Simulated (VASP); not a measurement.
Here is a VASP 6.6.1 calculation.

File INCAR:

```
SYSTEM = C
PREC = Accurate
ENCUT = 520
EDIFF = 1E-6
ISMEAR = 0
SIGMA = 0.04
LREAL = .False.
LASPH = .True.
NELM = 120
ALGO = Normal
ISIF = 2
LWAVE = .False.
LCHARG = .False.
LDIPOL = .True.
IDIPOL = 3
DIPOL = 0.5 0.5 0.682
GGA = PS
NBANDS = 11
GGA_COMPAT = .False.
NELMDL = -8
```

KPOINTS

```
Automatic mesh
0
Gamma
  15 15 1
  0 0 0
```

File POSCAR:

```
C
1.0
    2.4586883881      0.0000000000      0.0000000000
   -1.2293441940      2.1292866041      0.0000000000
    0.0000000000      0.0000000000     21.3144643192
C
2
Direct
    0.3333333333      0.6666666667      0.6824557974
    1.0000000000      0.0000000000      0.6824820560
```

Potentials or basis: VASP PAW PBE potentials, release 64 (C).

Command:

```console
$ cat potpaw_PBE.64/C/POTCAR > POTCAR
$ mpirun -np 1 vasp_std > vasp.out
```

Q: Estimate the largest force.

A: 0.009 eV/Å.

Q: Predict the band gap on the k mesh.

A: Zero (filled and empty bands touch).

Forces in eV/Å, atoms in the order of the input:
```
C    0.000  0.000  0.009
C    0.000  0.000 -0.009
```

Caveat: the PAW data sets were made with another functional, which shifts forces and pressure a little.

Run time: the PBEsol single point behind this (2 atoms in its input) needed 41 s on one MPI rank of Intel Xeon 8481C. The host was shared with other jobs, which can slow a run.
